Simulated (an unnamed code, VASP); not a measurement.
**SrW3: VASP beside the unnamed code**

```
Sr W
1.0
     4.33955    0.00000    0.00000
     0.00000    4.33955    0.00000
     0.00000    0.00000    4.39112
Sr W
1 3
Direct
  0.00000 0.00000 0.00000
  0.50000 0.50000 0.00000
  0.00000 0.50000 0.50000
  0.50000 0.00000 0.50000
```

Change from the starting cell: species swapped into the SrPb3 type (P4/mmm, No. 123).

Alike in both runs: task single point; functional PBE; k mesh 4 × 4 × 4; occupations gaussian, width 0.1 eV; no spin polarisation.

|  | VASP | unnamed code |
| --- | --- | --- |
| version | VASP 6.6.1 | unnamed code |
| potentials or method | VASP PAW PBE potentials, release 64 (Sr_sv, W_sv) | scalar-relativistic, plane waves, PAW |
| plane-wave cutoff (eV) | 520 | 420 |
| valence electrons in the cell | 52 | 52 |

|  | VASP | unnamed code | unnamed code less VASP |
| --- | --- | --- | --- |
| gap on the k mesh at the Fermi level (eV) | none | none | - |
| pressure (GPa) | -6.8 | -7.1 | -0.33 |
| traceless stress, the component that is largest in VASP (GPa) | 0.11 | 0.11 | -0.003 |

A gap of «none» marks a metal or a gap that the smearing closes. The functional is the same, so the differences come from potentials, cutoffs and numerics.

The k mesh is coarse, so the values compare programs but aren't converged. Spin-orbit coupling is off throughout.

How long it took:

- unnamed code: 2.5 s of wall time on 1 thread of an Arm Neoverse V2, started by `dft run input.yaml --threads 1 --pin off --max-ram 2048MiB --backend cpu --events-out ev --progress --plain --runs-dir out`.

Each time is that of a single run on a shared host, so it is rough. A run may also have computed things that aren't shown. The unnamed code was a development build. These times show the scale of the cost.
